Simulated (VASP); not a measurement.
Input of a VASP 6.6.1 run:

INCAR

```
SYSTEM = NbC
ALGO = Normal ; EDIFF = 1E-6
ENCUT = 600 ; GGA = PE
GGA_COMPAT = .False. ; ISIF = 2
ISMEAR = 0 ; LASPH = .True.
LCHARG = .False. ; LREAL = .False.
LWAVE = .False. ; NBANDS = 16
NELM = 120 ; PREC = Accurate
SIGMA = 0.025
```

KPOINTS

```
k-points
0
Gamma
  10 10 10
  0 0 0
```

POSCAR

```
NbC
1.0
    0.0000000000      2.2345500000      2.2345500000
    2.2345500000      0.0000000000      2.2345500000
    2.2345500000      2.2345500000      0.0000000000
Nb C
1 1
Direct
    0.0000000000      0.0000000000      0.0000000000
    0.5000000000      0.5000000000      0.5000000000
```

Potentials or basis: VASP PAW PBE potentials, release 64 (Nb_sv, C).

The run is started by

```bash
$ cat potpaw_PBE.64/Nb_sv/POTCAR potpaw_PBE.64/C/POTCAR > POTCAR
$ mpirun -np 1 vasp_std > vasp.out
```

What does it give for the band gap on the k mesh?

Zero (an odd number of electrons rules out a gap without spin polarisation).

What does it give for the pressure?

2.5 GPa.

Caveat: an odd number of electrons without spin polarisation forces a metal; a magnetic or distorted state may lie lower.

Time and hardware: the PBE single point behind this (2 atoms in its input) took 21 s of wall time on one MPI rank of Intel Xeon Platinum 8259CL (Skylake/Cascade Lake). The host was shared, so the time is rough.
